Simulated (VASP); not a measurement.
Input of a VASP 6.6.1 run:

INCAR

```
SYSTEM = SiIrO
PREC = Accurate
ENCUT = 600
EDIFF = 1E-6
ISMEAR = 0
SIGMA = 0.1
LREAL = .FALSE.
LASPH = .TRUE.
NELM = 80
ALGO = Normal
ISIF = 3
LWAVE = .FALSE.
LCHARG = .FALSE.
GGA = PE
IBRION = 2
NSW = 90
EDIFFG = -0.04
```

Contents of KPOINTS:

```
Automatic mesh
0
G
  6 4 4
  0 0 0
```

Contents of POSCAR:

```
SiIrO
1.0
    2.7175151047      0.0000000000      0.0000000000
    0.0000000000      3.7703972835      0.0000000000
   -0.5464257041      0.0000000000      3.7543543477
Si Ir O
1 1 1
Direct
    0.4559489649      0.5000000000      0.3137640149
    0.6401199530      0.0000000000      0.6570226700
    0.9039310821      0.5000000000      0.0292133152
```

Potentials or basis: VASP PAW PBE potentials, release 64 (Si, Ir, O).

Command:

```sh
$ cat potpaw_PBE.64/Si/POTCAR potpaw_PBE.64/Ir/POTCAR potpaw_PBE.64/O/POTCAR > POTCAR
$ mpirun -np 1 vasp_std > vasp.out
```

Estimate the relaxed cell.

a = 2.652 Å, b = 3.458 Å, c = 4.732 Å, α = 90.00°, β = 105.70°, γ = 90.00°.

Estimate the space group after relaxing (to 0.05 Å).

Pm (No. 6).

Step by step:
```
step  energy change (eV)  largest force (eV/Å)  pressure (GPa)  volume (Å³)
   1              0.0000                0.3303            4.82        38.47
   2             -0.1718                1.0240           -4.95        40.60
   3             -0.1894                1.3343           -8.64        41.58
   4             -0.2786                1.2983           -7.24        41.50
   5             -0.3901                1.2349           -4.02        41.26
   6             -0.3541                1.1534            4.85        40.44
   7             -0.4244                1.1541           -0.80        41.00
   8             -0.4980                0.6625            1.13        40.82
   9             -0.5152                0.6204            2.93        40.68
  10             -0.5322                0.1630            0.67        41.25
  11             -0.5342                0.1220           -0.47        41.55
  12             -0.5375                0.1425           -0.29        41.58
  13             -0.5386                0.2975           -0.06        41.60
  14             -0.5412                0.2191            0.07        41.61
  15             -0.5442                0.1905            0.53        41.62
  16             -0.5452                0.0594            0.01        41.75
  17             -0.5452                0.0635           -0.05        41.76
  18             -0.5454                0.0258           -0.05        41.78
```

Caveat: the k points lie up to 0.45 Å⁻¹ apart in the final cell; an odd number of electrons without spin polarisation forces a metal; a magnetic or distorted state may lie lower.

The PBE cell relaxation behind this (3 atoms in its input) took 4.8 min of wall time on one MPI rank of Intel Xeon Platinum 8375C (Ice Lake). The host was shared with other jobs.
